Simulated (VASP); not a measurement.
A run of VASP 6.6.1:

File INCAR:

```
SYSTEM = CsSnI3
ALGO = Normal ; EDIFF = 1E-7
ENCUT = 520 ; GGA = PE
ISIF = 2 ; ISMEAR = 0
LASPH = .True. ; LCHARG = .True.
LELF = .True. ; LREAL = .False.
LVHAR = .True. ; LWAVE = .False.
NBANDS = 30 ; NELM = 100
PREC = Accurate ; SIGMA = 0.05
```

Contents of KPOINTS:

```
k-points
0
Gamma
  6 6 6
  0 0 0
```

File POSCAR:

```
CsSnI3
1.0
    5.9897462869      0.0000000000      0.0000000000
    0.0000000000      6.2831703419      0.0000000000
    0.0000000000      0.0000000000      5.9897462869
Cs Sn I
1 1 3
Direct
    0.0000000000      0.0000000000      0.0000000000
    0.5000000000      0.5000000000      0.5000000000
    0.0000000000      0.5000000000      0.5000000000
    0.5000000000      0.0000000000      0.5000000000
    0.5000000000      0.5000000000      0.0000000000
```

Potentials or basis: VASP PAW PBE potentials, release 64 (Cs_sv, Sn_d, I).

Command:

```bash
$ cat potpaw_PBE.64/Cs_sv/POTCAR potpaw_PBE.64/Sn_d/POTCAR potpaw_PBE.64/I/POTCAR > POTCAR
$ mpirun -np 1 vasp_std > vasp.out
```

Hardware: 1 thread of Intel(R) Xeon(R) 6975P-C (Granite Rapids) (shared host).

Question: How long does it take, and how much memory?

Answer: It took 2.5 min on 1 thread of Intel(R) Xeon(R) 6975P-C (Granite Rapids), on a shared host, peak memory 0.48 GiB. Counts: scf iterations 15, k points 40.
